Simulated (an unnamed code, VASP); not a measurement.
## Hg: VASP beside the unnamed code

```
CELL_PARAMETERS angstrom
-1.48494 1.48494 1.48494
1.48494 -1.48494 1.48494
1.48494 1.48494 -1.48494
ATOMIC_POSITIONS crystal
Hg 0.00000 0.00000 0.00000
```

Change from the starting cell: volume scaled by 0.45, PAW files, source dft.

Alike in both runs: task single point; functional PBE; k mesh 14 × 14 × 14; occupations fermi-dirac, width 0.1 eV; no spin polarisation.

|  | VASP | unnamed code |
| --- | --- | --- |
| version | VASP 6.6.1 | unnamed code |
| potentials or method | VASP PAW PBE potentials, release 64 (Hg) | scalar-relativistic |
| plane-wave cutoff (eV) | 500 | 690 |
| valence electrons in the cell | 12 | 20 |

|  | VASP | unnamed code | unnamed code less VASP |
| --- | --- | --- | --- |
| pressure (GPa) | 184.4 | 176.0 | -8.39 |

Both programs put the cell under a high pressure, so it lies far from rest at this level. With one functional, cell and mesh, what is left measures potentials, basis and numerics. VASP's potentials hold 12 valence electrons a cell and the unnamed code's 20, so a difference there can come from the potentials and not from the codes.

Spin-orbit coupling is off throughout. Noted on VASP's run: the cell as given lies far from equilibrium.

Run times:

- unnamed code: 3.2 s of wall time on 1 thread of an Arm Neoverse V1, started by `dft run input.yaml --threads 1 --pin off --max-ram 2048MiB --backend cpu --events-out ev --progress --plain --runs-dir out`.

Each time is that of a single run on a shared host, so it is rough. A run may also have computed things that aren't shown. The unnamed code was a development build.
